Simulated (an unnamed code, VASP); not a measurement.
**Nb3Sn in VASP and in the unnamed code**

```
Nb Sn
1.0
     5.22252    0.00000    0.00000
     0.00000    5.22252    0.00000
     0.00000    0.00000    5.22252
Nb Sn
6 2
Direct
  0.25000 0.00000 0.50000
  0.50000 0.75000 0.00000
  0.75000 0.00000 0.50000
  0.50000 0.25000 0.00000
  0.00000 0.50000 0.75000
  0.00000 0.50000 0.25000
  0.00000 0.00000 0.00000
  0.50000 0.50000 0.50000
```

Alike in both runs: functional LDA; k mesh 5 × 5 × 5; occupations fermi-dirac, width 0.05 eV; no spin polarisation.

The unnamed code relaxed the structure, and its values are those at the end. VASP's run is a single point on that final structure, the one shown.

|  | VASP | unnamed code |
| --- | --- | --- |
| version | VASP 6.6.1 | unnamed code |
| potentials or method | VASP PAW LDA potentials, release 64 (Nb_sv, Sn_d), cutoff 520 eV | plane waves, PAW |
| valence electrons in the cell | 106 | 106 |

```tsv
	VASP	unnamed code	unnamed code less VASP
pressure (GPa)	0.0	0.0	-0.04
```

LDA's correlation is that of Perdew and Zunger in VASP and of Perdew and Wang (1992) in the unnamed code.
